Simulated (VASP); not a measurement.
# SnTe in VASP: a series of runs

SnTe is run at these levels: PBEsol; tasks: single point.

Program: VASP 6.6.1. These are calculated values, not measurements. Logs are shortened: lines on timing, memory, paths and dates and some standing lists are left out, and cuts for length are marked.

**1. The cell of the first run**

It takes space group I4mm (No. 107, tetragonal). The conventional cell has a = 4.456 Å, b = 4.456 Å, c = 6.302 Å, α = 90.00°, β = 90.00°, γ = 90.00°. Te (site symmetry 4mm) has 6 Sn at 3.05 to 3.25 Å within 4.0 Å. Sn (site symmetry 4mm) has 6 Te at 3.05 to 3.25 Å within 4.0 Å.

**2. Single point, PBEsol**

File INCAR:

```
SYSTEM = SnTe
  PREC = Accurate
  ENCUT = 500
  EDIFF = 1E-6
  ISMEAR = -1
  SIGMA = 0.05
  LREAL = .FALSE.
  LASPH = .TRUE.
  NELM = 120
  ALGO = Normal
  ISIF = 2
  LWAVE = .FALSE.
  LCHARG = .TRUE.
  GGA = PS
  LELF = .TRUE.
  LVHAR = .TRUE.
  NBANDS = 17
  GGA_COMPAT = .FALSE.
```

File KPOINTS:

```
Automatic mesh
0
G
  11 11 11
  0 0 0
```

File POSCAR:

```
SnTe
1.0
    0.0000000000      3.1508500000      3.1508500000
    3.1508500000      0.0000000000      3.1508500000
    3.1508500000      3.1508500000      0.0000000000
Te Sn
1 1
Direct
    0.5158687338      0.5158687338      0.4841312662
    0.0000000000      0.0000000000      0.0000000000
```

Potentials or basis: VASP PAW PBE potentials, release 64 (Te, Sn_d).

Started as:

```bash
cat potpaw_PBE.64/Te/POTCAR potpaw_PBE.64/Sn_d/POTCAR > POTCAR
mpirun -np 1 vasp_std > vasp.out
```

OUTCAR:

```text
SYSTEM = SnTe
   PREC = Accurate
   ENCUT = 500
   EDIFF = 1E-6
   ISMEAR = -1
   LREAL = .FALSE.
   LASPH = .TRUE.
   NELM = 120
   ISIF = 2
   GGA = PS

 ion  position               nearest neighbor table
   1  0.516  0.516  0.484-   2 3.05   2 3.15   2 3.15   2 3.15   2 3.15   2 3.25
   2  0.000  0.000  0.000-   1 3.05   1 3.15   1 3.15   1 3.15   1 3.15   1 3.25

  LATTYP: Found a face centered cubic cell.
 ALAT       =     6.3017000000

  Lattice vectors:

 A1 = (   0.0000000000,   3.1508500000,   3.1508500000)
 A2 = (   3.1508500000,   0.0000000000,   3.1508500000)
 A3 = (   3.1508500000,   3.1508500000,   0.0000000000)

Analysis of symmetry for initial positions (statically):
=====================================================================
 Subroutine PRICEL returns:
 Original cell was already a primitive cell.

 Routine SETGRP: Setting up the symmetry group for a
 face centered cubic supercell.

 Subroutine GETGRP returns: Found  8 space group operations
 (whereof  8 operations were pure point group operations)
 out of a pool of 48 trial point group operations.

The static configuration has the point symmetry C_4v.

Analysis of symmetry for dynamics (positions and initial velocities):
=====================================================================
 Subroutine PRICEL returns:
 Original cell was already a primitive cell.

 Routine SETGRP: Setting up the symmetry group for a
 face centered cubic supercell.

 Subroutine GETGRP returns: Found  8 space group operations
 (whereof  8 operations were pure point group operations)
 out of a pool of 48 trial point group operations.

The dynamic configuration has the point symmetry C_4v.

 Subroutine INISYM returns: Found  8 space group operations
 (whereof  8 operations are pure point group operations),
 and found     1 'primitive' translations

----------------------------------------------------------------------------------------

                                     Primitive cell

  volume of cell :      62.5624

  direct lattice vectors                    reciprocal lattice vectors
     0.000000000  3.150850000  3.150850000    -0.158687338  0.158687338  0.158687338
     3.150850000  0.000000000  3.150850000     0.158687338 -0.158687338  0.158687338
     3.150850000  3.150850000  0.000000000     0.158687338  0.158687338 -0.158687338

  length of vectors
     4.455974803  4.455974803  4.455974803     0.274854533  0.274854533  0.274854533

  position of ions in fractional coordinates (direct lattice)
     0.515868734  0.515868734  0.484131266
     0.000000000  0.000000000  0.000000000

  ion indices of the primitive-cell ions
   primitive index   ion index
                 1           1
                 2           2

----------------------------------------------------------------------------------------

 KPOINTS: Automatic mesh

Automatic generation of k-mesh.
 Grid dimensions read from file:
 generate k-points for:   11   11   11

 Generating k-lattice:

  Cartesian coordinates                     Fractional coordinates (reciprocal lattice)
    -0.014426122  0.014426122  0.014426122     0.090909091  0.000000000  0.000000000
     0.014426122 -0.014426122  0.014426122     0.000000000  0.090909091  0.000000000
     0.014426122  0.014426122 -0.014426122     0.000000000  0.000000000  0.090909091

  Length of vectors
     0.024986776  0.024986776  0.024986776

  Shift w.r.t. Gamma in fractional coordinates (k-lattice)
     0.000000000  0.000000000  0.000000000

 Subroutine IBZKPT returns following result:
 ===========================================

 Found    126 irreducible k-points:

 Following reciprocal coordinates:
            Coordinates               Weight
  0.000000  0.000000  0.000000      1.000000
  0.090909  0.000000  0.000000      8.000000
  0.181818  0.000000  0.000000      8.000000
  0.272727  0.000000  0.000000      8.000000
  0.363636  0.000000  0.000000      8.000000
  0.454545  0.000000  0.000000      8.000000
[... 16 lines left out ...]
 -0.181818  0.090909  0.000000      8.000000
  0.000000 -0.181818  0.090909     16.000000
 [... further k-points ...]
   k-points           NKPTS =    126   k-points in BZ     NKDIM =    126   number of bands    NBANDS=     17
   number of dos      NEDOS =    301   number of ions     NIONS =      2
   total plane-waves  NPLWV =  32768
   dimension x,y,z NGX =    32 NGY =   32 NGZ =   32
   dimension x,y,z NGXF=    64 NGYF=   64 NGZF=   64
   ions per type =               1   1
   NGX,Y,Z   is equivalent  to a cutoff of  11.94, 11.94, 11.94 a.u.
   NGXF,Y,Z  is equivalent  to a cutoff of  23.88, 23.88, 23.88 a.u.
 SYSTEM =  SnTe
   PREC   = accura    normal or accurate (medium, high low for compatibility)
   ISTART =      0    job   : 0-new  1-cont  2-samecut
   ICHARG =      2    charge: 1-file 2-atom 10-const
   ISPIN  =      1    spin polarized calculation?
   LNONCOLLINEAR =      F non collinear calculations
   LSORBIT =      F    spin-orbit coupling
   LASPH  =      T    aspherical Exc in radial PAW
   ENCUT  =  500.0 eV  36.75 Ry    6.06 a.u.   8.12  8.12  8.12*2*pi/ulx,y,z
   NELM   =    120;   NELMIN=  2; NELMDL= -5     # of ELM steps
   EDIFF  = 0.1E-05   stopping-criterion for ELM
   LREAL  =      F    real-space projection
   EDIFFG = 0.1E-04   stopping-criterion for IOM
   NSW    =      0    number of steps for IOM
   IBRION =     -1    ionic relax: 0-MD 1-quasi-New 2-CG
   NFREE  =      0    steps in history (QN), initial steepest desc. (CG)
   ISIF   =      2    stress and relaxation
   ISYM   =      2    0-nonsym 1-usesym 2-fastsym
   POTIM  = 0.5000    time-step for ionic-motion
   TEBEG  =    0.0;   TEEND  =   0.0 temperature during run
   PSTRESS=    0.0 pullay stress
   NELECT =      20.0000    total number of electrons
   NUPDOWN=      -1.0000    fix difference up-down
   EMIN   =  10.00;   EMAX   =-10.00  energy-range for DOS
   EFERMI =   0.00;   METHOD = LEGACY
   ISMEAR =    -1;   SIGMA  =   0.05  broadening in eV -4-tet -1-fermi 0-gaus
   EFERMI_NEDOS =   21; number of points for ismear=-14 and -15
   IALGO  =     38    algorithm
   IMIX   =      4    mixing-type and parameters
     AMIX     =   0.40;   BMIX     =  1.00
     AMIX_MAG =   1.60;   BMIX_MAG =  1.00
  volume/ion in A,a.u.               =      31.28       211.10
  Fermi-wavevector in a.u.,A,eV,Ry     =   1.119387  2.115336 17.048485  1.253028
  Thomas-Fermi vector in A             =   2.256026
   LORBIT       =      0    0 simple, 1 ext, 2 COOP (PROOUT), +10 PAW based schemes
   GGA     = PS    functional components
   LHFCALC =     F    Hartree Fock is set to
   AEXX    =    0.0000 exact exchange contribution
   IVDW    =     0    specifies the selected vdW correction
   LEPSILON=     F    determine dielectric tensor
   LRPA    =     F    only Hartree local field effects (RPA)
 non-spin polarized calculation
  energy-cutoff  :      500.00
  volume of cell :       62.56
 maximum number of plane-waves:      1639
   NGX = 17   NGY = 17   NGZ = 17

 number of electron      20.0000011 magnetization

 Free energy of the ion-electron system (eV)
  ---------------------------------------------------
  ext. energy  EPLUGINS =         0.00000000
  ---------------------------------------------------
  free energy    TOTEN  =        -8.33788439 eV

  energy without entropy =       -8.33775324  energy(sigma->0) =       -8.33781882

 E-fermi :   6.8096     XC(G=0):  -9.6506

 val. band max:        6.5860212439   @ k =   0.4545   0.0000   0.0000
 cond. band min:       7.0880769010   @ k =   0.4545   0.0000   0.0000
 fundamental gap:      0.5020556571
 Fermi energy:         6.8096022496

 k-point     1 :       0.0000    0.0000    0.0000
  band No.  band energies     occupation
      1     -14.9668      2.00000
      2     -14.9655      2.00000
      3     -14.9600      2.00000
      4     -14.9582      2.00000
      5     -14.9582      2.00000
      6      -6.0259      2.00000
[... 9 lines left out ...]
     16      11.5911      0.00000
     17      13.4852      0.00000

 k-point     2 :       0.0909    0.0000    0.0000
  band No.  band energies     occupation
      1     -14.9670      2.00000
      2     -14.9657      2.00000
      3     -14.9596      2.00000
      4     -14.9579      2.00000
      5     -14.9577      2.00000
      6      -5.9558      2.00000
[... 9 lines left out ...]
     16      11.7317      0.00000
     17      14.1067      0.00000

 k-point     3 :       0.1818    0.0000    0.0000
  band No.  band energies     occupation
      1     -14.9680      2.00000
      2     -14.9668      2.00000
      3     -14.9588      2.00000
      4     -14.9569      2.00000
      5     -14.9563      2.00000
      6      -5.7516      2.00000
[... 9 lines left out ...]
     16      12.1910      0.00000
     17      15.4413      0.00000

 k-point     4 :       0.2727    0.0000    0.0000
  band No.  band energies     occupation
      1     -14.9695      2.00000
      2     -14.9684      2.00000
      3     -14.9581      2.00000
      4     -14.9552      2.00000
      5     -14.9543      2.00000
      6      -5.4365      2.00000
[... 9 lines left out ...]
     16      12.9514      0.00000
     17      17.0277      0.00000
[... 343 lines left out ...]
      1     -14.9702      2.00000
      2     -14.9690      2.00000
      3     -14.9580      2.00000
      4     -14.9546      2.00000
      5     -14.9530      2.00000
      6      -5.2629      2.00000
[... 9 lines left out ...]
     16      14.3570      0.00000
     17      16.1784      0.00000

 k-point    23 :      -0.1818    0.0909    0.0000
  band No.  band energies     occupation
      1     -14.9694      2.00000
      2     -14.9669      2.00000
      3     -14.9577      2.00000
      4     -14.9563      2.00000
      5     -14.9559      2.00000
      6      -5.5996      2.00000
[... 9 lines left out ...]
     16      13.3120      0.00000
     17      14.8501      0.00000

 k-point    24 :       0.0000   -0.1818    0.0909
  band No.  band energies     occupation
      1     -14.9688      2.00000
      2     -14.9674      2.00000
      3     -14.9589      2.00000
      4     -14.9564      2.00000
      5     -14.9547      2.00000
      6      -5.5991      2.00000
[... 9 lines left out ...]
     16      13.2966      0.00000
     17      14.8477      0.00000

 [... further k-points ...]

------------------------ aborting loop because EDIFF is reached ----------------------------------------

  FORCE on cell =-STRESS in cart. coord.  units (eV):
  Direction    XX          YY          ZZ          XY          YZ          ZX
  --------------------------------------------------------------------------------------
  -------------------------------------------------------------------------------------
  Total       -0.1035128     -0.1035128      0.0091988      0.0000000      0.0000000      0.0000000
  in kB       -2.6508876     -2.6508876      0.2355742      0.0000000      0.0000000      0.0000000
  external PRESSURE =      -1.6887336 kB  Pullay stress =       0.0000000 kB

 VOLUME and BASIS-vectors are now :
 -----------------------------------------------------------------------------
  energy-cutoff  :      500.00
  volume of cell :       62.56
      direct lattice vectors                 reciprocal lattice vectors
     0.000000000  3.150850000  3.150850000    -0.158687338  0.158687338  0.158687338
     3.150850000  0.000000000  3.150850000     0.158687338 -0.158687338  0.158687338
     3.150850000  3.150850000  0.000000000     0.158687338  0.158687338 -0.158687338

 POSITION                                       TOTAL-FORCE (eV/Angst)
 -----------------------------------------------------------------------------------
      3.15085      3.15085      3.25085         0.000000      0.000000     -0.038650
      0.00000      0.00000      0.00000         0.000000      0.000000      0.038650
 -----------------------------------------------------------------------------------
    total drift:                                0.000000      0.000000     -0.000068

  FREE ENERGIE OF THE ION-ELECTRON SYSTEM (eV)
  ---------------------------------------------------
  free  energy   TOTEN  =        -8.3378843904 eV

  energy  without entropy=       -8.3377532406  energy(sigma->0) =       -8.33781882
```

Run time: 42 s. Hardware: 1 thread of Intel Xeon 8481C, shared host; peak memory 0.27 GiB.

What came out:

```
Free energy            : -8.3379 eV
Pressure               : -0.2 GPa
Largest force          : 0.039 eV/Å
Band gap on the k mesh : 0.50 eV
```

Forces on the atoms (eV/Å):
```
Te   0.000  0.000 -0.039
Sn   0.000  0.000  0.039
```

Levels at points of the mesh, in eV from the valence-band top:
```tsv
k point	band 6	band 7	band 8	band 9	band 10	band 11	band 12	band 13	band 14	band 15
(0.00, 0.00, 0.00)	-12.61	-4.48	-1.94	-1.91	-1.91	3.48	3.48	3.57	4.94	5.01
```

Caveat: semilocal functionals underestimate gaps, and a narrow one can read as zero; the PAW data sets were made with another functional, which shifts forces and pressure a little; spin-orbit coupling is left out, which moves the levels of the heavy elements.

**3. Single point, PBEsol**

This run uses another cell than the first one, of 29.40 Å³/atom.

File INCAR:

```
SYSTEM = SnTe
PREC = Accurate
ENCUT = 500
EDIFF = 1E-6
ISMEAR = -1
SIGMA = 0.05
LREAL = .FALSE.
LASPH = .TRUE.
NELM = 120
ALGO = Normal
ISIF = 2
LWAVE = .FALSE.
LCHARG = .FALSE.
GGA = PS
NBANDS = 17
GGA_COMPAT = .FALSE.
```

File KPOINTS:

```
regular mesh
0
G
  11 11 11
  0 0 0
```

File POSCAR:

```
SnTe
1.0
    0.0000000000      3.0865288906      3.0865288906
    3.0865288906      0.0000000000      3.0865288906
    3.0865288906      3.0865288906      0.0000000000
Te Sn
1 1
Direct
    0.5000000000      0.5000000000      0.5000000000
    0.0000000000      0.0000000000      0.0000000000
```

Potentials or basis: VASP PAW PBE potentials, release 64 (Te, Sn_d).

Started as:

```bash
cat potpaw_PBE.64/Te/POTCAR potpaw_PBE.64/Sn_d/POTCAR > POTCAR
mpirun -np 1 vasp_std > vasp.out
```

Wall time 20 s (1 thread of Intel Xeon 8481C, shared host); peak memory 0.21 GiB.

It converged, with:

| Quantity | Value |
| --- | --- |
| Free energy | -8.3088 eV |
| Pressure | 3.0 GPa |

Levels at points of the mesh, in eV from the Fermi level:
```csv
k point,band 6,band 7,band 8,band 9,band 10,band 11,band 12,band 13,band 14,band 15
"(0.00, 0.00, 0.00)",-13.33,-4.49,-2.34,-2.34,-2.34,3.43,3.43,3.43,4.57,4.57
```

Caveat: this odd mesh misses L, so gap, dielectric constants and Born charges aren't listed; the PAW data sets were made with another functional, which shifts forces and pressure a little; spin-orbit coupling is left out, which moves the levels of the heavy elements.

**4. Single point, PBEsol**

This run uses another cell than the first one, of 30.34 Å³/atom.

File INCAR:

```
SYSTEM = SnTe
  PREC = Accurate
  ENCUT = 500
  EDIFF = 1E-6
  ISMEAR = -1
  SIGMA = 0.05
  LREAL = .False.
  LASPH = .True.
  NELM = 120
  ALGO = Normal
  ISIF = 2
  LWAVE = .False.
  LCHARG = .False.
  GGA = PS
  NBANDS = 17
  GGA_COMPAT = .False.
```

File KPOINTS:

```
regular mesh
0
Gamma
  11 11 11
  0 0 0
```

File POSCAR:

```
SnTe
1.0
    0.0000000000      3.1190210562      3.1190210562
    3.1190210562      0.0000000000      3.1190210562
    3.1190210562      3.1190210562      0.0000000000
Te Sn
1 1
Direct
    0.5000000000      0.5000000000      0.5000000000
    0.0000000000      0.0000000000      0.0000000000
```

Started as:

```bash
cat potpaw_PBE.64/Te/POTCAR potpaw_PBE.64/Sn_d/POTCAR > POTCAR
mpirun -np 1 vasp_std > vasp.out
```

Wall time 17 s (1 thread of Intel Xeon 8481C, shared host); peak memory 0.21 GiB.

The run converged. Its results:

```
Free energy : -8.3336 eV
Pressure    : 1.2 GPa
```

Levels at points of the mesh, in eV from the Fermi level:
| k point | band 6 | band 7 | band 8 | band 9 | band 10 | band 11 | band 12 | band 13 | band 14 | band 15 |
| --- | --- | --- | --- | --- | --- | --- | --- | --- | --- | --- |
| (0.00, 0.00, 0.00) | -13.07 | -4.61 | -2.24 | -2.24 | -2.24 | 3.37 | 3.37 | 3.37 | 4.64 | 4.64 |

Caveat: this odd mesh misses L, so gap, dielectric constants and Born charges aren't listed; the PAW data sets were made with another functional, which shifts forces and pressure a little; spin-orbit coupling is left out, which moves the levels of the heavy elements.

**5. Overview**

```tsv
cell	pressure (GPa)
a = 4.456 Å, angles 60.0°, 2 atoms, atomic positions A	-0.2
a = 4.365 Å, angles 60.0°, 2 atoms, atomic positions B	3.0
a = 4.411 Å, angles 60.0°, 2 atoms, atomic positions B	1.2
```

Alike in all rows: task single point; level PBEsol; potentials or basis VASP PAW PBE potentials, release 64 (Te, Sn_d); no spin polarisation; k mesh 11 × 11 × 11; cutoff (eV) 500; smearing fermi-dirac 0.05 eV.

Caveats: the PAW data sets were made with another functional, which shifts forces and pressure a little; spin-orbit coupling is left out, which moves the levels of the heavy elements; semilocal functionals underestimate gaps, and a narrow one can read as zero (at least some runs).

Total energies depend on the potentials used, so only differences within one code and one set of settings carry meaning.
